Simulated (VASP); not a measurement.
Here is a VASP 6.6.1 calculation.

File INCAR:

```
SYSTEM = Zn
  PREC = Accurate
  ENCUT = 600
  EDIFF = 1E-8
  ISMEAR = -1
  SIGMA = 0.15
  LREAL = .False.
  LASPH = .True.
  NELM = 100
  ALGO = Fast
  ISIF = 3
  LWAVE = .False.
  LCHARG = .False.
  GGA = PE
  IBRION = 6
  NFREE = 2
  POTIM = 0.015
  NSW = 1
```

KPOINTS

```
regular mesh
0
Gamma
  18 18 8
  0 0 0
```

File POSCAR:

```
Zn
1.0
    2.6407275012      0.0000000000      0.0000000000
   -1.3203637506      2.2869371005      0.0000000000
    0.0000000000      0.0000000000      5.0672508422
Zn
2
Direct
    0.3333333333      0.6666666667      0.2500000000
    0.6666666667      0.3333333333      0.7500000000
```

Potentials or basis: VASP PAW PBE potentials, release 64 (Zn).

Launch:

```bash
$ cat potpaw_PBE.64/Zn/POTCAR > POTCAR
$ mpirun -np 1 vasp_std > vasp.out
```

(1) Estimate the Voigt bulk modulus.

(2) Estimate the highest phonon frequency at Γ.

Results:

(1) 74 GPa.

(2) 126 cm⁻¹.

Timing: the PBE elastic-constant run behind this (2 atoms in its input) took 44 min on one MPI rank of Intel Xeon Platinum 8259CL (Skylake/Cascade Lake). The host was shared with other jobs.
